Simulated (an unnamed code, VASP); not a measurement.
GaN in VASP and in the unnamed code

The input INCAR:

```
SYSTEM = GaN
PREC = Accurate
ENCUT = 520
EDIFF = 1E-7
ISMEAR = 0
SIGMA = 0.05
LREAL = .False.
LASPH = .True.
NELM = 80
ALGO = Normal
ISIF = 2
LWAVE = .False.
LCHARG = .False.
GGA = PE
NBANDS = 16
```

Contents of KPOINTS:

```
Automatic mesh
0
Gamma
  10 10 10
  0 0 0
```

File POSCAR:

```
GaN
1.0
    0.0000000000      2.2742384928      2.2742384928
    2.2742384928      0.0000000000      2.2742384928
    2.2742384928      2.2742384928      0.0000000000
Ga N
1 1
Direct
    0.0000000000      0.0000000000      0.0000000000
    0.7500000000      0.7500000000      0.6800429457
```

Input for the unnamed code:

```yaml
crystal:
  lattice:
    - [0.0, 2.2742384928, 2.2742384928]
    - [2.2742384928, 0.0, 2.2742384928]
    - [2.2742384928, 2.2742384928, 0.0]
  atoms:
    - { symbol: Ga, position: [0.0, 0.0, 0.0] }
    - { symbol: "N", position: [0.75, 0.75, 0.6800429457] }
basis:
  ecutwfc: 420
kpoints:
  mp_grid: { grid: [10, 10, 10] }
hamiltonian:
  xc: pbe
scf:
  occupations: { method: gaussian, width: 0.05 }
output:
  forces: true
  stress: true
  eigenvalues: true
  write_density: true
  write_potential: true
  elf: true
  volumetric_format: npy
```

Alike in both runs: task single point; functional PBE; k mesh 10 × 10 × 10; occupations gaussian, width 0.05 eV; no spin polarisation.

|  | VASP | unnamed code |
| --- | --- | --- |
| version | VASP 6.6.1 | unnamed code |
| potentials or method | VASP PAW PBE potentials, release 64 (Ga_d, N), cutoff 520 eV | scalar-relativistic, plane waves, PAW |
| valence electrons in the cell | 18 | 18 |

```csv
,VASP,unnamed code,unnamed code less VASP
gap on the k mesh at the Fermi level (eV),1.26,1.25,-0.003
least direct gap on the mesh (eV),1.26,1.25,-0.003
pressure (GPa),4.7,4.8,+0.09
"traceless stress, the component that is largest in VASP (GPa)",-8.74,-8.98,-0.245
rms of the force components (eV/Å),1.751,1.783,+0.0324
```

Atom by atom the forces differ by 0.033 eV/Å (rms over components).

Run times:

- unnamed code: 5.2 s of wall time on 2 threads of an Arm Neoverse V2, started by `dft run input.yaml --threads 2 --pin off --max-ram 5120MiB --backend cpu --events-out ev --progress --plain --runs-dir out`.

Each run was timed once on a shared host, so it is rough. A time includes anything else that the run computed. The unnamed code was a development build.
